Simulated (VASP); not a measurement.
Input of a VASP 6.6.1 run:

Contents of INCAR:

```
ALGO = Normal ; EDIFF = 1E-7
EDIFFG = -0.01 ; ENCUT = 600
GGA = PS ; GGA_COMPAT = F
IBRION = 2 ; ISIF = 3
ISMEAR = 0 ; LASPH = T
LCHARG = F ; LREAL = F
LWAVE = F ; NELM = 120
NELMIN = 4 ; NSW = 80
PREC = Accurate ; SIGMA = 0.01
```

File KPOINTS:

```
k-points
0
Gamma
  8 8 8
```

File POSCAR:

```
BaTiO3
1.0
    3.9998000000      0.0000000000      0.0000000000
    0.0000000000      3.9998000000      0.0000000000
    0.0000000000      0.0000000000      4.0180000000
Ba Ti O
1 1 3
Direct
    0.0000000000      0.0000000000      0.0000000000
    0.5000000000      0.5000000000      0.4900000000
    0.5000000000      0.5000000000      0.0190000000
    0.5000000000      0.0000000000      0.5170000000
    0.0000000000      0.5000000000      0.5170000000
```

Potentials or basis: VASP PAW PBE potentials, release 64 (Ba_sv, Ti_sv, O).

Run with:

```sh
$ cat potpaw_PBE.64/Ba_sv/POTCAR potpaw_PBE.64/Ti_sv/POTCAR potpaw_PBE.64/O/POTCAR > POTCAR
$ mpirun -np 1 vasp_std > vasp.out
```

(1) Predict the space group after relaxing (to 0.1 Å).

(2) Estimate the relaxed cell.

Answers

(1) P4mm (No. 99).

(2) a = 3.967 Å, b = 3.967 Å, c = 4.065 Å, α = 90.00°, β = 90.00°, γ = 90.00°.

Timing: the PBEsol cell relaxation behind this (5 atoms in its input) took 23 min of wall time on one MPI rank of virtual AMD Turin. The host was shared with other jobs.
